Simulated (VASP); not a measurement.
# Si15O32 (a cell with a defect) in VASP: further runs

Runs on Si15O32 (a cell with a defect). Level: PBE+D3(BJ). Tasks: single point.

Program: VASP 6.6.1. These are calculated values, not measurements. Logs are shortened: lines on timing, memory, paths and dates and some standing lists are left out, and cuts for length are marked.

## (1) The cell of the first run

The cell holds a defect, 47 atoms: a = 10.104 Å, b = 8.750 Å, c = 8.270 Å, α = 90.00°, β = 90.00°, γ = 90.00°.

## (2) Single point, PBE+D3(BJ)

INCAR

```
PREC = Accurate
ENCUT = 520
EDIFF = 1E-6
ISMEAR = -1
SIGMA = 0.05
LREAL = Auto
LASPH = T
NELM = 120
ALGO = Normal
ISIF = 2
LWAVE = F
LCHARG = F
GGA = PE
IVDW = 12
NELECT = 254.0
NBANDS = 155
GGA_COMPAT = F
```

KPOINTS

```
regular mesh
0
Gamma
  1 1 2
```

POSCAR

```
Si15O32
1.0
   -5.0520000000     -8.7503210000      0.0000000000
    7.5780000000     -4.3751600000      0.0000000000
    0.0000000000      0.0000000000      8.2700000000
Si O
15 32
Direct
    0.4930550993      0.3235318503      0.4313604595
    0.4813476528      0.7222854766      0.9358777509
    0.5153383765      0.3696312323      0.0506463120
    0.4900982157      0.6646004468      0.5529122128
    0.2103723237      0.7865482950      0.4284663845
    0.3024845416      0.1350010430      0.9315471584
   -0.0148740788      0.6869862964     -0.0567397823
    0.2502592641      0.1251035632      0.5573472793
    0.0120213667      0.3141108399      0.4437883918
    0.0534084373      0.3415207740      0.0611361548
   -0.0197824947      0.6442025385      0.5900925030
    0.7451685051      0.8389803758      0.4497511487
    0.7767270980      0.2051469120      0.9390097944
    0.7462448055      0.8623482129      0.0768141475
    0.7512814321      0.1660893105      0.5632993954
    0.4745051653      0.3543519523      0.2396256348
    0.5094024998      0.7051972062      0.7435262394
    0.6712243545      0.3200537660      0.0314673519
    0.6312253000      0.7087073391      0.4680157195
    0.4765681587      0.5433626732     -0.0019799274
    0.6436333451      0.2643694457      0.4606785973
    0.5946581634      0.8115278492      0.0325097944
    0.4705311309      0.4789279854      0.5354134220
    0.1618403997      0.7303453021      0.2618349456
    0.2814445254      0.0883720959      0.7458211608
    0.3422466739      0.8277964102     -0.0503922612
    0.3893868930      0.1912343076      0.4822220073
    0.3526898697     -0.0216283687      0.0360561064
    0.3720131880      0.7573851446      0.4720530834
    0.4327904633      0.2473766720     -0.0575068924
    0.2001760446     -0.0234847747      0.4639205562
    0.0496317876      0.3120155438      0.2550280532
   -0.0766408664      0.6112119745      0.7691484885
    0.1827471308      0.2408620355      0.0018172914
    0.1323798715      0.7020405266      0.5839732769
    0.0526823612      0.5195557256      0.0139030230
    0.1414224517      0.2639442103      0.5495142684
    0.0596220852      0.8388711763     -0.0842392987
   -0.0400453366      0.4806666613      0.4945512696
    0.7447016729      0.9081554304      0.2678452237
    0.7501360645      0.2309496434      0.7468637243
    0.8405942102      0.7164014185      0.0458426844
    0.8948489505      0.1881047635      0.4786597340
    0.7618031897      0.0242232402     -0.0208001209
    0.8867862100      0.7691433008      0.4954516324
    0.9238435850      0.2549801784     -0.0129315599
    0.7114514984     -0.0143441581      0.5668425635
```

Potentials or basis: VASP PAW PBE potentials, release 64 (Si, O).

Launch:

```console
> cat potpaw_PBE.64/Si/POTCAR potpaw_PBE.64/O/POTCAR > POTCAR
> mpirun -np 1 vasp_std > vasp.out
```

OUTCAR:

```text
PREC = Accurate
   ENCUT = 520
   EDIFF = 1E-6
   ISMEAR = -1
   LREAL = Auto
   LASPH = T
   NELM = 120
   ISIF = 2
   GGA = PE
   IVDW = 12
   NELECT = 254.0
 IVDW          = 12

 ion  position               nearest neighbor table
   1  0.493  0.324  0.431-  27 1.62  16 1.62  23 1.63  21 1.63  15 3.15
   2  0.481  0.722  0.936-  22 1.60  17 1.62  20 1.65  26 1.69
   3  0.515  0.370  0.051-  16 1.62  30 1.62  20 1.63  18 1.64   6 3.13  13 3.15
   4  0.490  0.665  0.553-  29 1.59  17 1.63  19 1.64  23 1.64  12 3.11
   5  0.210  0.787  0.428-  24 1.54  35 1.68  31 1.69  29 1.69  11 2.96
   6  0.302  0.135  0.932-  25 1.60  34 1.63  30 1.65  28 1.70   3 3.13   8 3.14
   7  0.985  0.687  0.943-  38 1.54  33 1.70  42 1.71  36 1.72  11 2.95  14 3.07
   8  0.250  0.125  0.557-  31 1.59  25 1.62  37 1.64  27 1.64   9 3.07   6 3.14
   9  0.012  0.314  0.444-  39 1.61  32 1.61  37 1.63  43 1.64   8 3.07  15 3.10  11 3.15
  10  0.053  0.342  0.061-  36 1.61  32 1.62  46 1.63  34 1.65
  11  0.980  0.644  0.590-  33 1.61  35 1.62  45 1.64  39 1.65   7 2.95   5 2.96  12 3.15   9 3.15

  12  0.745  0.839  0.450-  45 1.60  40 1.62  19 1.63  47 1.64  15 3.01  14 3.09   4 3.11  11 3.15

  13  0.777  0.205  0.939-  46 1.60  44 1.62  41 1.63  18 1.65  15 3.14   3 3.15
  14  0.746  0.862  0.077-  42 1.61  40 1.63  22 1.64  44 1.64   7 3.07  12 3.09
  15  0.751  0.166  0.563-  41 1.62  43 1.62  21 1.63  47 1.63  12 3.01   9 3.10  13 3.14   1 3.15

  16  0.475  0.354  0.240-   1 1.62   3 1.62
  17  0.509  0.705  0.744-   2 1.62   4 1.63
  18  0.671  0.320  0.031-   3 1.64  13 1.65
  19  0.631  0.709  0.468-  12 1.63   4 1.64
  20  0.477  0.543  0.998-   3 1.63   2 1.65
  21  0.644  0.264  0.461-   1 1.63  15 1.63
  22  0.595  0.812  0.033-   2 1.60  14 1.64
  23  0.471  0.479  0.535-   1 1.63   4 1.64
  24  0.162  0.730  0.262-   5 1.54
  25  0.281  0.088  0.746-   6 1.60   8 1.62
  26  0.342  0.828  0.950-  28 1.50   2 1.69
  27  0.389  0.191  0.482-   1 1.62   8 1.64
  28  0.353  0.978  0.036-  26 1.50   6 1.70
  29  0.372  0.757  0.472-   4 1.59   5 1.69
  30  0.433  0.247  0.942-   3 1.62   6 1.65
  31  0.200  0.977  0.464-   8 1.59   5 1.69
  32  0.050  0.312  0.255-   9 1.61  10 1.62
  33  0.923  0.611  0.769-  11 1.61   7 1.70
  34  0.183  0.241  0.002-   6 1.63  10 1.65
  35  0.132  0.702  0.584-  11 1.62   5 1.68
  36  0.053  0.520  0.014-  10 1.61   7 1.72
  37  0.141  0.264  0.550-   9 1.63   8 1.64
  38  0.060  0.839  0.916-   7 1.54
  39  0.960  0.481  0.495-   9 1.61  11 1.65
  40  0.745  0.908  0.268-  12 1.62  14 1.63
  41  0.750  0.231  0.747-  15 1.62  13 1.63
  42  0.841  0.716  0.046-  14 1.61   7 1.71
  43  0.895  0.188  0.479-  15 1.62   9 1.64
  44  0.762  0.024  0.979-  13 1.62  14 1.64
  45  0.887  0.769  0.495-  12 1.60  11 1.64
  46  0.924  0.255  0.987-  13 1.60  10 1.63
  47  0.711  0.986  0.567-  15 1.63  12 1.64

  LATTYP: Found a simple orthorhombic cell.
 ALAT       =     8.2700000000
 B/A-ratio  =     1.0580798682
[... 219 lines left out ...]
   IMIX   =      4    mixing-type and parameters
     AMIX     =   0.40;   BMIX     =  1.00
     AMIX_MAG =   1.60;   BMIX_MAG =  1.00
  volume/ion in A,a.u.               =      15.56       104.98
  Fermi-wavevector in a.u.,A,eV,Ry     =   1.150832  2.174756 18.019739  1.324413
  Thomas-Fermi vector in A             =   2.287493
   LORBIT       =      0    0 simple, 1 ext, 2 COOP (PROOUT), +10 PAW based schemes
   GGA     = PE    functional components
   LHFCALC =     F    Hartree Fock is set to
   AEXX    =    0.0000 exact exchange contribution
   IVDW    =    12    specifies the selected vdW correction
   LEPSILON=     F    determine dielectric tensor
   LRPA    =     F    only Hartree local field effects (RPA)
 non-spin polarized calculation
  energy-cutoff  :      520.00
  volume of cell :      731.18
 maximum number of plane-waves:     19719
 NGX is ok and might be reduce to    80

 number of electron     253.9999977 magnetization

 Free energy of the ion-electron system (eV)
  ---------------------------------------------------
  ext. energy  EPLUGINS =         0.00000000
  ---------------------------------------------------
  free energy    TOTEN  =      -357.11090807 eV

  energy without entropy =     -357.11090705  energy(sigma->0) =     -357.11090756

 E-fermi :   2.8293     XC(G=0):  -8.0818

 val. band max:        2.1122059311   @ k =   0.0000   0.0000   0.0000
 cond. band min:       3.5764741641   @ k =   0.0000   0.0000   0.5000
 fundamental gap:      1.4642682330
 Fermi energy:         2.8292624713

 k-point     1 :       0.0000    0.0000    0.0000
  band No.  band energies     occupation
      1     -20.6080      2.00000
      2     -20.1571      2.00000
      3     -19.7570      2.00000
      4     -19.6893      2.00000
      5     -19.6629      2.00000
      6     -19.4678      2.00000
[... 131 lines left out ...]
    138       8.0276      0.00000
    139       8.1107      0.00000

 k-point     2 :       0.0000    0.0000    0.5000
  band No.  band energies     occupation
      1     -20.6024      2.00000
      2     -20.0736      2.00000
      3     -19.9043      2.00000
      4     -19.6618      2.00000
      5     -19.5920      2.00000
      6     -19.5350      2.00000
[... 131 lines left out ...]
    138       7.8897      0.00000
    139       7.9065      0.00000
 [bands above 139 left out]

------------------------ aborting loop because EDIFF is reached ----------------------------------------

 Edisp (eV)   -5.05496

 E8    (eV) :    -1.6642

  FORCE on cell =-STRESS in cart. coord.  units (eV):
  Direction    XX          YY          ZZ          XY          YZ          ZX
  --------------------------------------------------------------------------------------
  -------------------------------------------------------------------------------------
  Total     -11.73716     9.21487    16.06151     3.37149    -0.47741     0.36768
  in kB     -25.71880    20.19190    35.19444     7.38770    -1.04611     0.80568
  external pressure =        9.89 kB  Pullay stress =        0.00 kB

 VOLUME and BASIS-vectors are now :
 -----------------------------------------------------------------------------
  energy-cutoff  :      520.00
  volume of cell :      731.18
      direct lattice vectors                 reciprocal lattice vectors
    -5.052000000 -8.750321000  0.000000000    -0.049485348 -0.085711144  0.000000000
     7.578000000 -4.375160000  0.000000000     0.098970707 -0.057140763  0.000000000
     0.000000000  0.000000000  8.270000000     0.000000000  0.000000000  0.120918984

 POSITION                                       TOTAL-FORCE (eV/Angst)
 -----------------------------------------------------------------------------------
     -0.03919     -5.72989      3.56735        -0.059579      0.054113      0.011283
      3.04171     -7.37206      7.73971         0.084629     -0.013838      0.007693
      0.19758     -6.12657      0.41885        -0.087451      0.068996      0.022388
      2.56037     -7.19625      4.57258        -0.063984     -0.055464      0.110708
      4.89766     -5.28210      3.54342        -0.047854     -0.175491      0.019076
     -0.50511     -3.23749      7.70389        -0.064890      0.118854     -0.029185
[... 39 lines left out ...]
     -2.73502     -9.19951      8.16306         0.121682     -0.180308     -0.124652
      3.87505    -10.53783      4.68779        -0.028738     -0.007103      0.013563
 -----------------------------------------------------------------------------------
    total drift:                               -0.000612     -0.014467      0.020905

  FREE ENERGIE OF THE ION-ELECTRON SYSTEM (eV)
  ---------------------------------------------------
  free  energy   TOTEN  =      -362.1658676541 eV

  energy  without entropy=     -362.1658666347  energy(sigma->0) =     -362.16586714
```

Wall time 13 min (1 thread of Oxide Virtual Turin-like, shared host); peak memory 0.69 GiB.

What came out:

```yaml
Free_energy: -362.1659 eV
Largest_force: 0.471 eV/Å
Dispersion_energy_per_atom: -0.108 eV
```

Forces in eV/Å, atoms in the order of the input:
```
Si  -0.060  0.054  0.011
Si   0.085 -0.014  0.008
Si  -0.087  0.069  0.022
Si  -0.064 -0.055  0.111
Si  -0.048 -0.175  0.019
Si  -0.065  0.119 -0.029
Si  -0.316  0.350  0.001
Si  -0.043 -0.089  0.041
Si   0.013  0.006  0.027
Si  -0.062  0.053 -0.009
Si  -0.026 -0.023 -0.177
Si   0.059 -0.008  0.035
Si   0.046  0.093  0.071
Si   0.095  0.230 -0.074
Si   0.084 -0.016  0.023
O    0.086 -0.075  0.019
O    0.024  0.019 -0.039
O    0.013  0.026  0.003
O    0.015  0.040 -0.100
O    0.110 -0.035  0.043
O   -0.061  0.054 -0.029
O   -0.195 -0.102  0.014
O    0.049  0.051 -0.029
O   -0.082  0.029 -0.090
O    0.064  0.086 -0.001
O    0.298  0.006  0.070
O    0.047 -0.011  0.005
O   -0.290  0.046 -0.040
O    0.083  0.056  0.028
O    0.040 -0.002  0.005
O   -0.008  0.044 -0.032
O   -0.023 -0.027 -0.009
O    0.083 -0.120  0.110
O   -0.032  0.023 -0.061
O   -0.036  0.044  0.124
O    0.137 -0.042  0.055
O   -0.027  0.047 -0.020
O    0.091 -0.220 -0.042
O    0.032 -0.017  0.010
O   -0.057 -0.091  0.018
O   -0.061  0.011 -0.002
O    0.007 -0.150 -0.006
O    0.043 -0.032 -0.044
O    0.008 -0.074  0.046
O   -0.065  0.008  0.029
O    0.122 -0.180 -0.125
O   -0.029 -0.007  0.014
```

Caveat: the k points lie up to 0.72 Å⁻¹ apart; the cell carries a net charge on a neutralising background, which shifts energy and pressure; the cell is charged against a uniform background, so pressure and absolute levels hang on convention.

## (3) Single point, PBE+D3(BJ)

INCAR

```
SYSTEM = Si15O32
PREC = Accurate
ENCUT = 520
EDIFF = 1E-6
ISMEAR = -1
SIGMA = 0.05
LREAL = Auto
LASPH = .True.
NELM = 120
ALGO = Normal
ISIF = 2
LWAVE = .False.
LCHARG = .False.
GGA = PE
IVDW = 12
NBANDS = 155
NELECT = 254.0
GGA_COMPAT = .False.
```

KPOINTS

```
Automatic mesh
0
Gamma
  1 1 2
  0 0 0
```

POSCAR

```
Si15O32
1.0
   -5.0520000000     -8.7503210000      0.0000000000
    7.5780000000     -4.3751600000      0.0000000000
    0.0000000000      0.0000000000      8.2700000000
Si O
15 32
Direct
    0.4905266116      0.3157234682      0.4291338573
    0.4899863603      0.7170892178      0.9406235792
    0.4927893486      0.3679483754      0.0493555018
    0.5079819427      0.6557604611      0.5735659008
    0.2386030497      0.7733211411      0.4454406288
    0.2821435567      0.1345574358      0.9302363966
   -0.0102520504      0.6989352918     -0.0638883918
    0.2480378181      0.1151664103      0.5553644498
    0.0069298632      0.3115167154      0.4380678356
    0.0385076582      0.3513550659      0.0543348247
   -0.0228695486      0.6457884720      0.5824607013
    0.7467534615      0.8408365647      0.4441779927
    0.7596369625      0.2137603503      0.9328561064
    0.7455815969      0.8735227273      0.0802992745
    0.7484183573      0.1610777964      0.5583964933
    0.4585908305      0.3377202264      0.2388608222
    0.5538888465      0.6755213054      0.7617933495
    0.6484632158      0.3202097078      0.0217955260
    0.6276166119      0.7170373612      0.4573962515
    0.4593658123      0.5459075064      0.0137129383
    0.6370242384      0.2411759636      0.4460567110
    0.6039402790      0.7913463037      0.0521419589
    0.4867486745      0.4751615602      0.5292696493
    0.2411606278      0.6933232372      0.2777048368
    0.2577994037      0.0829998136      0.7464952842
    0.3678753908      0.8396530053     -0.0925022975
    0.3871629283      0.1940571541      0.5013694075
    0.3229356707     -0.0156421208      0.0450620314
    0.3771255763      0.7554864623      0.5532515115
    0.4076940316      0.2562793940     -0.0675588875
    0.2160881407     -0.0356911736      0.4522917775
    0.0377724634      0.3281255589      0.2485696493
   -0.0834741710      0.6425174832      0.7629267231
    0.1593098468      0.2433704600     -0.0101896010
    0.1272682743      0.7026803011      0.5737914148
    0.0455254393      0.5292992240      0.0061429262
    0.1347781977      0.2465227573      0.5318777509
    0.0853665568      0.8367891060     -0.0867881499
   -0.0396007101      0.4727289803      0.5112836759
    0.7465397531      0.9262839579      0.2698094317
    0.7420715184      0.2355463593      0.7379553809
    0.8587683304      0.7472134607      0.0506729141
    0.8879320106      0.1882977722      0.4669194680
    0.7489322006      0.0323505512     -0.0245019347
    0.8862220619      0.7555804773      0.4673683192
    0.9029634589      0.2760938762     -0.0168079807
    0.7250954944     -0.0225903355      0.5773266022
```

Potentials or basis: VASP PAW PBE potentials, release 64 (Si, O).

Launch:

```console
> cat potpaw_PBE.64/Si/POTCAR potpaw_PBE.64/O/POTCAR > POTCAR
> mpirun -np 1 vasp_std > vasp.out
```

OUTCAR:

```text
SYSTEM = Si15O32
   PREC = Accurate
   ENCUT = 520
   EDIFF = 1E-6
   ISMEAR = -1
   LREAL = Auto
   LASPH = .True.
   NELM = 120
   ISIF = 2
   GGA = PE
   IVDW = 12
   NELECT = 254.0
 IVDW          = 12

 ion  position               nearest neighbor table
   1  0.491  0.316  0.429-  27 1.61  16 1.62  23 1.62  21 1.62  15 3.12
   2  0.490  0.717  0.941-  22 1.61  20 1.64  17 1.65  26 1.66   4 3.09  14 3.14
   3  0.493  0.368  0.049-  20 1.62  30 1.62  16 1.63  18 1.64   6 3.11
   4  0.508  0.656  0.574-  29 1.59  17 1.63  19 1.63  23 1.64   2 3.09  12 3.10   5 3.10
   5  0.239  0.773  0.445-  24 1.55  35 1.67  29 1.67  31 1.69  11 3.08   4 3.10   8 3.13
[... 599 lines left out ...]
  Total      -5.79619    15.92713    15.77729     5.52535    -1.37704    -2.35316
  in kB     -12.70077    34.89998    34.57165    12.10731    -3.01741    -5.15630
  external pressure =       18.92 kB  Pullay stress =        0.00 kB

 VOLUME and BASIS-vectors are now :
 -----------------------------------------------------------------------------
  energy-cutoff  :      520.00
  volume of cell :      731.18
      direct lattice vectors                 reciprocal lattice vectors
    -5.052000000 -8.750321000  0.000000000    -0.049485348 -0.085711144  0.000000000
     7.578000000 -4.375160000  0.000000000     0.098970707 -0.057140763  0.000000000
     0.000000000  0.000000000  8.270000000     0.000000000  0.000000000  0.120918984

 POSITION                                       TOTAL-FORCE (eV/Angst)
 -----------------------------------------------------------------------------------
     -0.08559     -5.67361      3.54894         0.044144      0.042272     -0.028890
      2.95869     -7.42492      7.77896        -0.068777      0.025390      0.062157
      0.29874     -5.92190      0.40817        -0.041505     -0.028747      0.032307
      2.40303     -7.31406      4.74339         0.037988      0.043253      0.010055
      4.65481     -5.47126      3.68379         0.110164     -0.021772      0.074689
     -0.40571     -3.05756      7.69305        -0.008792      0.011640     -0.047747
[... 39 lines left out ...]
     -2.46953     -9.10918      8.13100         0.033670     -0.023820      0.005485
      3.74363    -10.62114      4.77449         0.012692      0.066576     -0.011631
 -----------------------------------------------------------------------------------
    total drift:                               -0.026128     -0.018896     -0.002453

  FREE ENERGIE OF THE ION-ELECTRON SYSTEM (eV)
  ---------------------------------------------------
  free  energy   TOTEN  =      -361.8685933393 eV

  energy  without entropy=     -361.8013440297  energy(sigma->0) =     -361.83496868
```

OSZICAR:

```text
N       E                     dE             d eps       ncg     rms          rms(c)
DAV:   1     0.182691408970E+04    0.18269E+04   -0.13096E+05   636   0.149E+03
DAV:   2    -0.236034518804E+03   -0.20629E+04   -0.20166E+04   762   0.345E+02
DAV:   3    -0.407265823335E+03   -0.17123E+03   -0.17032E+03   712   0.108E+02
[... 19 lines left out ...]
DAV:  23    -0.356785936978E+03    0.78754E-04   -0.32324E-04   744   0.238E-02    0.179E-02
DAV:  24    -0.356785939942E+03   -0.29641E-05   -0.66997E-06   656   0.649E-03    0.118E-02
DAV:  25    -0.356785942725E+03   -0.27823E-05   -0.58446E-06   504   0.504E-03    0.248E-02
DAV:  26    -0.356785939826E+03    0.28987E-05   -0.31889E-05   544   0.767E-03    0.135E-02
DAV:  27    -0.356785939481E+03    0.34456E-06   -0.85532E-06   472   0.435E-03
   1 F= -.36186859E+03 E0= -.36183497E+03  d E =-.672493E-01
```

Run time: 22 min. Hardware: 1 thread of Oxide Virtual Turin-like, shared host; peak memory 0.69 GiB.

What came out:

```
Free energy                : -361.8686 eV
Largest force              : 0.727 eV/Å
Dispersion energy per atom : -0.108 eV
```

Forces in eV/Å, atoms in the order of the input:
```
Si   0.044  0.042 -0.029
Si  -0.069  0.025  0.062
Si  -0.042 -0.029  0.032
Si   0.038  0.043  0.010
Si   0.110 -0.022  0.075
Si  -0.009  0.012 -0.048
Si  -0.046  0.022 -0.009
Si   0.113  0.021  0.047
Si   0.027  0.031 -0.018
Si  -0.112  0.002 -0.078
Si   0.003  0.011 -0.127
Si   0.017 -0.012  0.017
Si   0.000  0.003 -0.024
Si   0.003  0.036  0.014
Si   0.054  0.026  0.038
O    0.056 -0.030  0.001
O    0.063  0.022 -0.001
O    0.029 -0.054 -0.007
O   -0.050 -0.004  0.018
O    0.032 -0.001 -0.017
O    0.026 -0.082 -0.030
O    0.121 -0.001  0.056
O    0.044  0.032  0.044
O   -0.064  0.012 -0.164
O   -0.019 -0.007 -0.067
O    0.433 -0.090  0.197
O   -0.092  0.023 -0.014
O   -0.645 -0.126 -0.312
O    0.068 -0.071 -0.076
O   -0.041 -0.042  0.005
O   -0.002  0.085 -0.044
O    0.027  0.062  0.036
O    0.003  0.028  0.185
O   -0.117  0.014  0.119
O   -0.043 -0.045  0.046
O    0.051  0.001  0.024
O   -0.046 -0.138 -0.017
O    0.053  0.055  0.037
O   -0.005  0.072  0.030
O   -0.027  0.022  0.007
O   -0.032  0.041  0.007
O   -0.033  0.042 -0.048
O   -0.041 -0.031  0.045
O   -0.013 -0.015 -0.004
O    0.085 -0.029 -0.012
O    0.034 -0.024  0.005
O    0.013  0.067 -0.012
```

Levels at points of the mesh, in eV from the Fermi level:
```tsv
k point	band 124	band 125	band 126	band 127	band 128	band 129	band 130	band 131
(0.00, 0.00, 0.00)	-0.40	-0.30	-0.20	-0.12	0.11	3.12	5.07	5.10
(0.00, 0.00, 0.50)	-0.39	-0.30	-0.18	-0.15	0.12	3.93	3.97	5.39
```

Caveat: the k points lie up to 0.72 Å⁻¹ apart; the cell carries a net charge on a neutralising background, which shifts energy and pressure; the cell is charged against a uniform background, so pressure and absolute levels hang on convention.
